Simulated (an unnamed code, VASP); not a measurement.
# One calculation of WC, two programs

```
W C
1.0
     0.00000    2.19268    2.19268
     2.19268    0.00000    2.19268
     2.19268    2.19268    0.00000
W C
1 1
Cartesian
  0.0000 0.0000 0.0000
  2.1927 2.1927 2.1927
```

Alike in both runs: task single point; functional r2SCAN; k mesh 18 × 18 × 18; occupations gaussian, width 0.15 eV; no spin polarisation.

|  | VASP | unnamed code |
| --- | --- | --- |
| version | VASP 6.6.1 | unnamed code |
| potentials or method | VASP PAW PBE potentials, release 64 (W_sv, C_h) | scalar-relativistic, plane waves, PAW |
| plane-wave cutoff (eV) | 1430 | 500 |
| valence electrons in the cell | 18 | 18 |

|  | VASP | unnamed code | unnamed code less VASP |
| --- | --- | --- | --- |
| gap on the k mesh at the Fermi level (eV) | none | none | - |
| pressure (GPa) | -3.8 | -5.2 | -1.45 |

VASP's potentials were made for PBE, not for r2SCAN. A gap of «none» marks a metal or a gap that the smearing closes.

Spin-orbit coupling is off throughout.

How long it took:

|  | VASP | unnamed code |
| --- | --- | --- |
| wall time | not given | 8.1 s |
| run on | 1 core | 1 thread |
| processor | Intel Xeon Platinum 8488C (Sapphire Rapids) | Intel Xeon at 2.7 GHz |
| launch command | `mpirun -np 1 vasp_std > vasp.out` | `dft run input.yaml --threads 1 --pin off --max-ram 2560MiB --backend cpu --events-out ev --progress --plain --runs-dir out` |

Each time is that of a single run on a host shared with other jobs, which can slow it. A time includes anything else that the run computed. The unnamed code was a development build.
